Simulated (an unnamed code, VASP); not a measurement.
**Os: VASP beside the unnamed code**

```
CELL_PARAMETERS angstrom
4.55474 0.00000 0.00000
-2.27737 3.94452 0.00000
0.00000 0.00000 2.66724
ATOMIC_POSITIONS crystal
Os 0.66667 0.33333 0.50000
Os 0.33333 0.66667 0.50000
Os 0.00000 0.00000 0.00000
```

Alike in both runs: task single point; functional PBE; k mesh 12 × 12 × 16; occupations gaussian, width 0.1 eV; no spin polarisation.

```csv
,VASP,unnamed code
version,VASP 6.6.1,unnamed code
potentials or method,"VASP PAW PBE potentials, release 64 (Os)","scalar-relativistic, plane waves, PAW"
plane-wave cutoff (eV),600,420
valence electrons in the cell,24,48
```

```csv
,VASP,unnamed code,unnamed code less VASP
gap on the k mesh at the Fermi level (eV),none,none,-
pressure (GPa),-25.6,-25.2,+0.41
"traceless stress, the component that is largest in VASP (GPa)",22.50,22.78,+0.279
```

A gap of «none» marks a metal or a gap that the smearing closes. VASP's potentials hold 24 valence electrons a cell and the unnamed code's 48, so a difference there can come from the potentials and not from the codes.

Neither program's run includes spin-orbit coupling.

Cost of the runs:

- unnamed code: 23 s of wall time on 1 thread (processor not recorded), started by `dft run input.yaml --threads 1 --pin off --max-ram 1331MiB --backend cpu --events-out ev --progress --plain --runs-dir out`.

Each run was timed once on a host shared with other jobs, which can slow it. A time includes anything else that the run computed. The unnamed code was a development build. These times show the scale of the cost.
